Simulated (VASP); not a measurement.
# GaBiH2 in VASP: single point with PBE+D3(BJ)

Aim: the single point of GaBiH2 with PBE+D3(BJ).

Everything below comes from runs of VASP 6.6.1. Logs are shortened: lines on timing, memory, paths and dates and some standing lists are left out, and cuts for length are marked.

### 1 The cell of the first run

The cell holds a slab with vacuum, 4 atoms: a = 4.537 Å, b = 4.537 Å, c = 21.179 Å, α = 90.00°, β = 90.00°, γ = 120.00°.

### 2 Single point, PBE+D3(BJ)

Contents of INCAR:

```
PREC     = Accurate       # precision mode
ENCUT    = 400            # plane-wave cutoff, eV
EDIFF    = 1E-6           # SCF threshold, eV
ISMEAR   = 0              # smearing method
SIGMA    = 0.05           # smearing width, eV
LREAL    = F              # projectors in reciprocal space
LASPH    = T              # aspherical terms in the spheres
NELM     = 120            # most SCF steps
ALGO     = Normal         # electronic algorithm
ISIF     = 2              # what is computed and relaxed
LWAVE    = F              # write WAVECAR
LCHARG   = F              # write CHGCAR
LDIPOL   = T            
IDIPOL   = 3            
DIPOL    = 0.5 0.5 0.503
GGA      = PE             # functional
IVDW     = 12             # dispersion correction
NBANDS   = 23             # bands
GGA_COMPAT= F            
NELMDL   = -8
```

Contents of KPOINTS:

```
Automatic mesh
0
Gamma
  9 9 1
```

Contents of POSCAR:

```
GaBiH2
1.0
    4.5373547990      0.0000000000      0.0000000000
   -2.2686773995      3.9294645219      0.0000000000
    0.0000000000      0.0000000000     21.1789844337
Ga Bi H
1 1 2
Direct
    0.3333333333      0.6666666667      0.5244238467
    0.6666666667      0.3333333333      0.4858864465
    0.3333333333      0.6666666667      0.5986587541
    0.6666666667      0.3333333333      0.4013412459
```

Potentials or basis: VASP PAW PBE potentials, release 64 (Ga_d, Bi_d, H).

Started as:

```bash
$ cat potpaw_PBE.64/Ga_d/POTCAR potpaw_PBE.64/Bi_d/POTCAR potpaw_PBE.64/H/POTCAR > POTCAR
$ mpirun -np 1 vasp_std > vasp.out
```

OUTCAR:

```text
PREC = Accurate
   ENCUT = 400
   EDIFF = 1E-6
   ISMEAR = 0
   LREAL = F
   LASPH = T
   NELM = 120
   ISIF = 2
   GGA = PE
   IVDW = 12
   NELMDL = -8
 IVDW          = 12

 ion  position               nearest neighbor table
   1  0.333  0.667  0.524-   3 1.57   2 2.74   2 2.74   2 2.74
   2  0.667  0.333  0.486-   4 1.79   1 2.74   1 2.74   1 2.74
   3  0.333  0.667  0.599-   1 1.57
   4  0.667  0.333  0.401-   2 1.79

  LATTYP: Found a hexagonal cell.
 ALAT       =     4.5373547990
 C/A-ratio  =     4.6676941460

  Lattice vectors:

 A1 = (   4.5373547990,   0.0000000000,   0.0000000000)
 A2 = (  -2.2686773995,   3.9294645219,   0.0000000000)
 A3 = (   0.0000000000,   0.0000000000,  21.1789844337)

Analysis of symmetry for initial positions (statically):
=====================================================================
 Subroutine PRICEL returns:
 Original cell was already a primitive cell.

 Routine SETGRP: Setting up the symmetry group for a
 hexagonal supercell.

 Subroutine GETGRP returns: Found  6 space group operations
 (whereof  6 operations were pure point group operations)
 out of a pool of 24 trial point group operations.

The static configuration has the point symmetry C_3v.

Analysis of symmetry for dynamics (positions and initial velocities):
=====================================================================
 Subroutine PRICEL returns:
 Original cell was already a primitive cell.

 Routine SETGRP: Setting up the symmetry group for a
 hexagonal supercell.

 Subroutine GETGRP returns: Found  6 space group operations
 (whereof  6 operations were pure point group operations)
 out of a pool of 24 trial point group operations.

The dynamic configuration has the point symmetry C_3v.

 Subroutine INISYM returns: Found  6 space group operations
 (whereof  6 operations are pure point group operations),
 and found     1 'primitive' translations

----------------------------------------------------------------------------------------

                                     Primitive cell

  volume of cell :     377.6080

  direct lattice vectors                    reciprocal lattice vectors
     4.537354799  0.000000000  0.000000000     0.220392728  0.127243801  0.000000000
    -2.268677400  3.929464522  0.000000000     0.000000000  0.254487601  0.000000000
     0.000000000  0.000000000 21.178984434     0.000000000  0.000000000  0.047216617

  length of vectors
     4.537354799  4.537354799 21.178984434     0.254487601  0.254487601  0.047216617

  position of ions in fractional coordinates (direct lattice)
     0.333333333  0.666666667  0.524423847
     0.666666667  0.333333333  0.485886446
     0.333333333  0.666666667  0.598658754
     0.666666667  0.333333333  0.401341246

  ion indices of the primitive-cell ions
   primitive index   ion index
                 1           1
                 2           2
                 3           3
                 4           4

----------------------------------------------------------------------------------------

 KPOINTS: Automatic mesh

Automatic generation of k-mesh.
 Grid dimensions read from file:
 generate k-points for:    9    9    1

 Generating k-lattice:

  Cartesian coordinates                     Fractional coordinates (reciprocal lattice)
     0.024488081  0.014138200  0.000000000     0.111111111  0.000000000  0.000000000
     0.000000000  0.028276400  0.000000000     0.000000000  0.111111111  0.000000000
     0.000000000  0.000000000  0.047216617     0.000000000  0.000000000  1.000000000

  Length of vectors
     0.028276400  0.028276400  0.047216617

  Shift w.r.t. Gamma in fractional coordinates (k-lattice)
     0.000000000  0.000000000  0.000000000

 Subroutine IBZKPT returns following result:
 ===========================================

 Found     12 irreducible k-points:

 Following reciprocal coordinates:
            Coordinates               Weight
  0.000000  0.000000  0.000000      1.000000
  0.111111  0.000000  0.000000      6.000000
  0.222222  0.000000  0.000000      6.000000
  0.333333  0.000000  0.000000      6.000000
  0.444444  0.000000  0.000000      6.000000
  0.111111  0.111111  0.000000      6.000000
  0.222222  0.111111  0.000000     12.000000
  0.333333  0.111111  0.000000     12.000000
  0.444444  0.111111  0.000000      6.000000
  0.222222  0.222222  0.000000      6.000000
  0.333333  0.222222  0.000000     12.000000
  0.333333  0.333333  0.000000      2.000000
   k-points           NKPTS =     12   k-points in BZ     NKDIM =     12   number of bands    NBANDS=     23
   number of dos      NEDOS =    301   number of ions     NIONS =      4
   total plane-waves  NPLWV = 126000
   dimension x,y,z NGX =    30 NGY =   30 NGZ =  140
   dimension x,y,z NGXF=    60 NGYF=   60 NGZF=  280
   ions per type =               1   1   2
   NGX,Y,Z   is equivalent  to a cutoff of  10.99, 10.99, 10.99 a.u.
   NGXF,Y,Z  is equivalent  to a cutoff of  21.98, 21.98, 21.98 a.u.
 SYSTEM =  unknown system
   PREC   = accura    normal or accurate (medium, high low for compatibility)
   ISTART =      0    job   : 0-new  1-cont  2-samecut
   ICHARG =      2    charge: 1-file 2-atom 10-const
   ISPIN  =      1    spin polarized calculation?
   LNONCOLLINEAR =      F non collinear calculations
   LSORBIT =      F    spin-orbit coupling
   LASPH  =      T    aspherical Exc in radial PAW
   ENCUT  =  400.0 eV  29.40 Ry    5.42 a.u.   7.40  7.40 34.54*2*pi/ulx,y,z
   NELM   =    120;   NELMIN=  2; NELMDL= -8     # of ELM steps
   EDIFF  = 0.1E-05   stopping-criterion for ELM
   LREAL  =      F    real-space projection
   EDIFFG = 0.1E-04   stopping-criterion for IOM
   NSW    =      0    number of steps for IOM
   IBRION =     -1    ionic relax: 0-MD 1-quasi-New 2-CG
   NFREE  =      0    steps in history (QN), initial steepest desc. (CG)
   ISIF   =      2    stress and relaxation
   ISYM   =      2    0-nonsym 1-usesym 2-fastsym
   POTIM  = 0.5000    time-step for ionic-motion
   TEBEG  =    0.0;   TEEND  =   0.0 temperature during run
   PSTRESS=    0.0 pullay stress
   NELECT =      30.0000    total number of electrons
   NUPDOWN=      -1.0000    fix difference up-down
   EMIN   =  10.00;   EMAX   =-10.00  energy-range for DOS
   EFERMI =   0.00;   METHOD = LEGACY
   ISMEAR =     0;   SIGMA  =   0.05  broadening in eV -4-tet -1-fermi 0-gaus
   EFERMI_NEDOS =   21; number of points for ismear=-14 and -15
   IALGO  =     38    algorithm
   IMIX   =      4    mixing-type and parameters
     AMIX     =   0.40;   BMIX     =  1.00
     AMIX_MAG =   1.60;   BMIX_MAG =  1.00
  volume/ion in A,a.u.               =      94.40       637.06
  Fermi-wavevector in a.u.,A,eV,Ry     =   0.703777  1.329945  6.738986  0.495302
  Thomas-Fermi vector in A             =   1.788839
   LORBIT       =      0    0 simple, 1 ext, 2 COOP (PROOUT), +10 PAW based schemes
   GGA     = PE    functional components
   LHFCALC =     F    Hartree Fock is set to
   AEXX    =    0.0000 exact exchange contribution
   IVDW    =    12    specifies the selected vdW correction
   LEPSILON=     F    determine dielectric tensor
   LRPA    =     F    only Hartree local field effects (RPA)
 non-spin polarized calculation
 Gauss-broadening in eV      SIGMA  =   0.05
  energy-cutoff  :      400.00
  volume of cell :      377.61
 maximum number of plane-waves:      6927
 NGX is ok and might be reduce to    30
   NGX = 15   NGY = 15   NGZ = 69

 dipolmoment           0.000000      0.000000     -0.000007 electrons x Angstroem

 number of electron      29.9999969 magnetization

 dipolmoment           0.000000      0.000000      0.046254 electrons x Angstroem

 Free energy of the ion-electron system (eV)
  ---------------------------------------------------
  ext. energy  EPLUGINS =         0.00000000
  ---------------------------------------------------
  free energy    TOTEN  =       -12.57435630 eV

  energy without entropy =      -12.57435619  energy(sigma->0) =      -12.57435624

 E-fermi :  -3.2378     XC(G=0):  -2.3358

 val. band max:       -3.3912501137   @ k =   0.0000   0.0000   0.0000
 cond. band min:      -3.0898170985   @ k =   0.0000   0.0000   0.0000
 fundamental gap:      0.3014330152
 Fermi energy:        -3.2377969499

 k-point     1 :       0.0000    0.0000    0.0000
  band No.  band energies     occupation
      1     -25.6105      2.00000
      2     -25.5365      2.00000
      3     -25.5365      2.00000
      4     -25.5071      2.00000
      5     -25.5071      2.00000
      6     -17.8170      2.00000
[... 15 lines left out ...]
     22       1.8596      0.00000
     23       2.8882      0.00000

 k-point     2 :       0.1111    0.0000    0.0000
  band No.  band energies     occupation
      1     -25.6098      2.00000
      2     -25.5370      2.00000
      3     -25.5361      2.00000
      4     -25.5072      2.00000
      5     -25.5064      2.00000
      6     -17.8237      2.00000
[... 15 lines left out ...]
     22       1.9575      0.00000
     23       2.9274      0.00000

 k-point     3 :       0.2222    0.0000    0.0000
  band No.  band energies     occupation
      1     -25.6082      2.00000
      2     -25.5382      2.00000
      3     -25.5351      2.00000
      4     -25.5076      2.00000
      5     -25.5043      2.00000
      6     -17.8347      2.00000
[... 15 lines left out ...]
     22       2.2500      0.00000
     23       3.0272      0.00000
[... 183 lines left out ...]
 k-point    11 :       0.3333    0.2222    0.0000
  band No.  band energies     occupation
      1     -25.6045      2.00000
      2     -25.5393      2.00000
      3     -25.5349      2.00000
      4     -25.5061      2.00000
      5     -25.5020      2.00000
      6     -17.8523      2.00000
[... 15 lines left out ...]
     22       3.5297      0.00000
     23       3.9694      0.00000

 k-point    12 :       0.3333    0.3333    0.0000
  band No.  band energies     occupation
      1     -25.6041      2.00000
      2     -25.5388      2.00000
      3     -25.5355      2.00000
      4     -25.5040      2.00000
      5     -25.5038      2.00000
      6     -17.8536      2.00000
[... 15 lines left out ...]
     22       3.8135      0.00000
     23       3.9395      0.00000

------------------------ aborting loop because EDIFF is reached ----------------------------------------

 vacuum level on the upper side and lower side of the slab       (xc-potential included)         0.073        -0.382

 Edisp (eV)   -0.35323

 E8    (eV) :    -0.1673

  FORCE on cell =-STRESS in cart. coord.  units (eV):
  Direction    XX          YY          ZZ          XY          YZ          ZX
  --------------------------------------------------------------------------------------
  -------------------------------------------------------------------------------------
  Total      -0.15722    -0.15722    -0.19496     0.00000     0.00000     0.00000
  in kB      -0.66710    -0.66710    -0.82722     0.00000     0.00000     0.00000
  external pressure =       -0.72 kB  Pullay stress =        0.00 kB

 VOLUME and BASIS-vectors are now :
 -----------------------------------------------------------------------------
  energy-cutoff  :      400.00
  volume of cell :      377.61
      direct lattice vectors                 reciprocal lattice vectors
     4.537354799  0.000000000  0.000000000     0.220392728  0.127243801  0.000000000
    -2.268677400  3.929464522  0.000000000     0.000000000  0.254487601  0.000000000
     0.000000000  0.000000000 21.178984434     0.000000000  0.000000000  0.047216617

 POSITION                                       TOTAL-FORCE (eV/Angst)
 -----------------------------------------------------------------------------------
     -0.00000      2.61964     11.10676         0.000000     -0.000000      0.018264
      2.26868      1.30982     10.29058        -0.000000      0.000000     -0.000223
     -0.00000      2.61964     12.67898        -0.000000      0.000000     -0.015205
      2.26868      1.30982      8.50000        -0.000000      0.000000     -0.002835
 -----------------------------------------------------------------------------------
    total drift:                                0.000001     -0.000000     -0.002975

  FREE ENERGIE OF THE ION-ELECTRON SYSTEM (eV)
  ---------------------------------------------------
  free  energy   TOTEN  =       -12.9275841951 eV

  energy  without entropy=      -12.9275840839  energy(sigma->0) =      -12.92758414

 vacuum level on the upper side and lower side of the slab         1.739         1.274
```

It took 2 min on 1 thread of Intel Xeon 8481C, shared host; peak memory 0.4 GiB.

Results:

| Property | Result |
| --- | --- |
| Free energy | -12.9276 eV |
| Largest force | 0.018 eV/Å |
| Band gap on the k mesh | 0.30 eV |
| Dispersion energy per atom | -0.088 eV |

Forces on the atoms (eV/Å):
```
Ga   0.000  0.000  0.018
Bi   0.000  0.000  0.000
H    0.000  0.000 -0.015
H    0.000  0.000 -0.003
```

Levels at points of the mesh, in eV from the valence-band top:
```tsv
k point	band 12	band 13	band 14	band 15	band 16	band 17	band 18	band 19
(0.00, 0.00, 0.00)	-5.45	-2.37	0.00	0.00	0.30	3.43	4.02	4.02
```

Caveat: spin-orbit coupling is left out, which moves the levels of the heavy elements.
